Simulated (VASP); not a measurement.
Wanted: the native input for a VASP 6.6.1 run.

- Task: single point
- Functional: PBE
- Potentials or basis: VASP PAW PBE potentials, release 64 (Li_sv, O)
- Cutoff: 750 eV
- k mesh: 8 × 8 × 8
- Occupations: gaussian, width 0.05 eV
- Spin: no spin polarisation
- Dipole correction: no
- Further INCAR settings: ALGO = Normal; EDIFF = 1e-06; NBANDS = 13

The structure of Li2O lies in POSCAR:

```
Li2O
1.0
    0.0000000000      2.3528031250      2.3528031250
    2.3095000000      0.0433031250      2.3095000000
    2.3095000000      2.3095000000      0.0433031250
Li O
2 1
Direct
    0.2500000000      0.2500000000      0.2500000000
    0.7500000000      0.7500000000      0.7500000000
    0.0000000000      0.0000000000      0.0000000000
```

This cell differs from its parent crystal: strain +0.0375 x Voigt [0, 0, 0, 1, 0, 0].

These files were run (other wordings do the same):

INCAR

```
SYSTEM = Li2O
PREC = Accurate
ENCUT = 750
EDIFF = 1E-6
ISMEAR = 0
SIGMA = 0.05
LREAL = .FALSE.
LASPH = .TRUE.
NELM = 120
ALGO = Normal
ISIF = 2
LWAVE = .FALSE.
LCHARG = .FALSE.
GGA = PE
NBANDS = 13
GGA_COMPAT = .FALSE.
```

KPOINTS

```
regular mesh
0
G
  8 8 8
  0 0 0
```

Potentials or basis: VASP PAW PBE potentials, release 64 (Li_sv, O).

The run is started by

```console
$ cat potpaw_PBE.64/Li_sv/POTCAR potpaw_PBE.64/O/POTCAR > POTCAR
$ mpirun -np 1 vasp_std > vasp.out
```

It gave:

| Property | Result |
| --- | --- |
| Pressure | 0.2 GPa |
| Largest force | 0.007 eV/Å |
| Band gap on the k mesh | 4.93 eV, indirect (least direct gap 5.21 eV) |

Caveat: the cell differs from its parent crystal (strain +0.0375 x Voigt [0, 0, 0, 1, 0, 0]).

Wall time 47 s on 1 thread of Intel(R) Xeon(R) Platinum 8488C (Sapphire Rapids), with other jobs on the host, peak memory 0.19 GiB.
